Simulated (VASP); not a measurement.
# Ag (Fm-3m) in VASP: single point with LDA

Aim: the single point of Ag with LDA.

Everything below comes from runs of VASP 6.6.1. Logs are shortened: lines on timing, memory, paths and dates and some standing lists are left out, and cuts for length are marked.

## (1) The cell of the first run

Symmetry: Fm-3m, No. 225, cubic system. The conventional cell has a = 4.002 Å, b = 4.002 Å, c = 4.002 Å, α = 90.00°, β = 90.00°, γ = 90.00°. Within 3.7 Å of Ag (site symmetry m-3m) lie 12 Ag at 2.83 Å.

## (2) Single point, LDA

INCAR

```
ALGO = Normal ; EDIFF = 1E-6
ENCUT = 500 ; GGA_COMPAT = False
ISIF = 2 ; ISMEAR = 0
LASPH = True ; LCHARG = False
LREAL = False ; LWAVE = False
NBANDS = 12 ; NELM = 120
PREC = Accurate ; SIGMA = 0.1
```

KPOINTS

```
k-points
0
Gamma
  16 16 16
```

POSCAR

```
Ag
1.0
    0.0000000000      2.0009086904      2.0009086904
    2.0009086904      0.0000000000      2.0009086904
    2.0009086904      2.0009086904      0.0000000000
Ag
1
Direct
    0.0000000000      0.0000000000      0.0000000000
```

Potentials or basis: VASP PAW LDA potentials, release 64 (Ag).

Launch:

```
$ cat potpaw_LDA.64/Ag/POTCAR > POTCAR
$ mpirun -np 1 vasp_std > vasp.out
```

OUTCAR:

```text
EDIFF = 1E-6
   ENCUT = 500
   ISIF = 2
   ISMEAR = 0
   LASPH = True
   LREAL = False
   NELM = 120
   PREC = Accurate

 ion  position               nearest neighbor table
   1  0.000  0.000  0.000-

  LATTYP: Found a face centered cubic cell.
 ALAT       =     4.0018173808

  Lattice vectors:

 A1 = (   0.0000000000,   2.0009086904,   2.0009086904)
 A2 = (   2.0009086904,   0.0000000000,   2.0009086904)
 A3 = (   2.0009086904,   2.0009086904,   0.0000000000)

Analysis of symmetry for initial positions (statically):
=====================================================================
 Subroutine PRICEL returns:
 Original cell was already a primitive cell.

 Routine SETGRP: Setting up the symmetry group for a
 face centered cubic supercell.

 Subroutine GETGRP returns: Found 48 space group operations
 (whereof 48 operations were pure point group operations)
 out of a pool of 48 trial point group operations.

The static configuration has the point symmetry O_h .

Analysis of symmetry for dynamics (positions and initial velocities):
=====================================================================
 Subroutine PRICEL returns:
 Original cell was already a primitive cell.

 Routine SETGRP: Setting up the symmetry group for a
 face centered cubic supercell.

 Subroutine GETGRP returns: Found 48 space group operations
 (whereof 48 operations were pure point group operations)
 out of a pool of 48 trial point group operations.

The dynamic configuration has the point symmetry O_h .

 Subroutine INISYM returns: Found 48 space group operations
 (whereof 48 operations are pure point group operations),
 and found     1 'primitive' translations

----------------------------------------------------------------------------------------

                                     Primitive cell

  volume of cell :      16.0218

  direct lattice vectors                    reciprocal lattice vectors
     0.000000000  2.000908690  2.000908690    -0.249886465  0.249886465  0.249886465
     2.000908690  0.000000000  2.000908690     0.249886465 -0.249886465  0.249886465
     2.000908690  2.000908690  0.000000000     0.249886465  0.249886465 -0.249886465

  length of vectors
     2.829712207  2.829712207  2.829712207     0.432816054  0.432816054  0.432816054

  position of ions in fractional coordinates (direct lattice)
     0.000000000  0.000000000  0.000000000

  ion indices of the primitive-cell ions
   primitive index   ion index
                 1           1

----------------------------------------------------------------------------------------

 KPOINTS: k-points

Automatic generation of k-mesh.
 Grid dimensions read from file:
 generate k-points for:   16   16   16

 Generating k-lattice:

  Cartesian coordinates                     Fractional coordinates (reciprocal lattice)
    -0.015617904  0.015617904  0.015617904     0.062500000  0.000000000  0.000000000
     0.015617904 -0.015617904  0.015617904     0.000000000  0.062500000  0.000000000
     0.015617904  0.015617904 -0.015617904     0.000000000  0.000000000  0.062500000

  Length of vectors
     0.027051003  0.027051003  0.027051003

  Shift w.r.t. Gamma in fractional coordinates (k-lattice)
     0.000000000  0.000000000  0.000000000

 Subroutine IBZKPT returns following result:
 ===========================================

 Found    145 irreducible k-points:

 Following reciprocal coordinates:
            Coordinates               Weight
  0.000000  0.000000  0.000000      1.000000
  0.062500  0.000000  0.000000      8.000000
  0.125000  0.000000  0.000000      8.000000
  0.187500  0.000000  0.000000      8.000000
  0.250000  0.000000  0.000000      8.000000
  0.312500  0.000000  0.000000      8.000000
[... 16 lines left out ...]
 -0.125000  0.062500  0.000000     24.000000
 -0.062500  0.062500  0.000000     12.000000
 [... further k-points ...]
   k-points           NKPTS =    145   k-points in BZ     NKDIM =    145   number of bands    NBANDS=     12
   number of dos      NEDOS =    301   number of ions     NIONS =      1
   total plane-waves  NPLWV =  13824
   dimension x,y,z NGX =    24 NGY =   24 NGZ =   24
   dimension x,y,z NGXF=    48 NGYF=   48 NGZF=   48
   ions per type =               1
   NGX,Y,Z   is equivalent  to a cutoff of  14.10, 14.10, 14.10 a.u.
   NGXF,Y,Z  is equivalent  to a cutoff of  28.20, 28.20, 28.20 a.u.
 SYSTEM =  unknown system
   PREC   = accura    normal or accurate (medium, high low for compatibility)
   ISTART =      0    job   : 0-new  1-cont  2-samecut
   ICHARG =      2    charge: 1-file 2-atom 10-const
   ISPIN  =      1    spin polarized calculation?
   LNONCOLLINEAR =      F non collinear calculations
   LSORBIT =      F    spin-orbit coupling
   LASPH  =      T    aspherical Exc in radial PAW
   ENCUT  =  500.0 eV  36.75 Ry    6.06 a.u.   5.16  5.16  5.16*2*pi/ulx,y,z
   NELM   =    120;   NELMIN=  2; NELMDL= -5     # of ELM steps
   EDIFF  = 0.1E-05   stopping-criterion for ELM
   LREAL  =      F    real-space projection
   EDIFFG = 0.1E-04   stopping-criterion for IOM
   NSW    =      0    number of steps for IOM
   IBRION =     -1    ionic relax: 0-MD 1-quasi-New 2-CG
   NFREE  =      0    steps in history (QN), initial steepest desc. (CG)
   ISIF   =      2    stress and relaxation
   ISYM   =      2    0-nonsym 1-usesym 2-fastsym
   POTIM  = 0.5000    time-step for ionic-motion
   TEBEG  =    0.0;   TEEND  =   0.0 temperature during run
   PSTRESS=    0.0 pullay stress
   NELECT =      11.0000    total number of electrons
   NUPDOWN=      -1.0000    fix difference up-down
   EMIN   =  10.00;   EMAX   =-10.00  energy-range for DOS
   EFERMI =   0.00;   METHOD = LEGACY
   ISMEAR =     0;   SIGMA  =   0.10  broadening in eV -4-tet -1-fermi 0-gaus
   EFERMI_NEDOS =   21; number of points for ismear=-14 and -15
   IALGO  =     38    algorithm
   IMIX   =      4    mixing-type and parameters
     AMIX     =   0.40;   BMIX     =  1.00
     AMIX_MAG =   1.60;   BMIX_MAG =  1.00
  volume/ion in A,a.u.               =      16.02       108.12
  Fermi-wavevector in a.u.,A,eV,Ry     =   1.444226  2.729191 28.378874  2.085788
  Thomas-Fermi vector in A             =   2.562545
   LORBIT       =      0    0 simple, 1 ext, 2 COOP (PROOUT), +10 PAW based schemes
   GGA     = CA    functional components
   LHFCALC =     F    Hartree Fock is set to
   AEXX    =    0.0000 exact exchange contribution
   IVDW    =     0    specifies the selected vdW correction
   LEPSILON=     F    determine dielectric tensor
   LRPA    =     F    only Hartree local field effects (RPA)
 non-spin polarized calculation
 Gauss-broadening in eV      SIGMA  =   0.10
  energy-cutoff  :      500.00
  volume of cell :       16.02
 maximum number of plane-waves:       419
 NGX is ok and might be reduce to    24

 number of electron      11.0000002 magnetization

 Free energy of the ion-electron system (eV)
  ---------------------------------------------------
  ext. energy  EPLUGINS =         0.00000000
  ---------------------------------------------------
  free energy    TOTEN  =        -3.78382590 eV

  energy without entropy =       -3.78220967  energy(sigma->0) =       -3.78301779

 E-fermi :   9.0084     XC(G=0): -12.9531

 val. band max:        8.9793999681   @ k =   0.4375   0.3750   0.0000
 cond. band min:       9.0238746210   @ k =   0.5000   0.1875   0.0625
 fundamental gap:      0.0444746529
 Fermi energy:         9.0084147455

 k-point     1 :       0.0000    0.0000    0.0000
  band No.  band energies     occupation
      1       0.7557      2.00000
      2       4.0434      2.00000
      3       4.0434      2.00000
      4       4.0434      2.00000
      5       5.2200      2.00000
      6       5.2200      2.00000
      7      25.1895      0.00000
      8      29.0672      0.00000
      9      29.0672      0.00000
     10      29.0672      0.00000
     11      34.2456      0.00000
     12      35.6673      0.00000

 k-point     2 :       0.0625    0.0000    0.0000
  band No.  band energies     occupation
      1       0.8843      2.00000
      2       4.0106      2.00000
      3       4.0813      2.00000
      4       4.0813      2.00000
      5       5.2049      2.00000
      6       5.2049      2.00000
      7      25.2444      0.00000
      8      28.0659      0.00000
      9      29.1467      0.00000
     10      29.1467      0.00000
     11      34.3745      0.00000
     12      35.4556      0.00000

 k-point     3 :       0.1250    0.0000    0.0000
  band No.  band energies     occupation
      1       1.2516      2.00000
      2       3.9395      2.00000
      3       4.1755      2.00000
      4       4.1755      2.00000
      5       5.1793      2.00000
      6       5.1793      2.00000
      7      24.9534      0.00000
      8      26.4996      0.00000
      9      29.3448      0.00000
     10      29.3448      0.00000
     11      33.2690      0.00000
     12      34.7791      0.00000
[... 286 lines left out ...]
 k-point    23 :      -0.1250    0.0625    0.0000
  band No.  band energies     occupation
      1       1.5229      2.00000
      2       3.8547      2.00000
      3       4.2432      2.00000
      4       4.2704      2.00000
      5       5.0529      2.00000
      6       5.3010      2.00000
      7      24.5708      0.00000
      8      25.8992      0.00000
      9      28.4101      0.00000
     10      30.3759      0.00000
     11      32.0528      0.00000
     12      34.8382      0.00000

 k-point    24 :      -0.0625    0.0625    0.0000
  band No.  band energies     occupation
      1       1.0936      2.00000
      2       3.9442      2.00000
      3       4.1332      2.00000
      4       4.1645      2.00000
      5       5.1285      2.00000
      6       5.2422      2.00000
      7      25.2805      0.00000
      8      27.1131      0.00000
      9      28.5300      0.00000
     10      29.7064      0.00000
     11      33.5004      0.00000
     12      35.4163      0.00000

 [... further k-points ...]

------------------------ aborting loop because EDIFF is reached ----------------------------------------

  FORCE on cell =-STRESS in cart. coord.  units (eV):
  Direction    XX          YY          ZZ          XY          YZ          ZX
  --------------------------------------------------------------------------------------
  -------------------------------------------------------------------------------------
  Total        0.0123173      0.0123173      0.0123173      0.0000000      0.0000000     -0.0000000
  in kB        1.2317215      1.2317215      1.2317215      0.0000000      0.0000000     -0.0000000
  external PRESSURE =       1.2317215 kB  Pullay stress =       0.0000000 kB

 VOLUME and BASIS-vectors are now :
 -----------------------------------------------------------------------------
  energy-cutoff  :      500.00
  volume of cell :       16.02
      direct lattice vectors                 reciprocal lattice vectors
     0.000000000  2.000908690  2.000908690    -0.249886465  0.249886465  0.249886465
     2.000908690  0.000000000  2.000908690     0.249886465 -0.249886465  0.249886465
     2.000908690  2.000908690  0.000000000     0.249886465  0.249886465 -0.249886465

 POSITION                                       TOTAL-FORCE (eV/Angst)
 -----------------------------------------------------------------------------------
      0.00000      0.00000      0.00000         0.000000      0.000000      0.000000
 -----------------------------------------------------------------------------------
    total drift:                                0.000000      0.000000      0.000000

  FREE ENERGIE OF THE ION-ELECTRON SYSTEM (eV)
  ---------------------------------------------------
  free  energy   TOTEN  =        -3.7838259030 eV

  energy  without entropy=       -3.7822096734  energy(sigma->0) =       -3.78301779
```

It took 24 s on 1 thread of Intel Xeon (Emerald Rapids), shared host; peak memory 0.14 GiB.

What came out:

```yaml
Free_energy: -3.7838 eV
Pressure: 0.1 GPa
Band_gap_on_the_k_mesh: zero (an odd number of electrons rules out a gap without spin polarisation)
```

The gap in the log of VASP goes by the Fermi energy; the results here count the filled bands.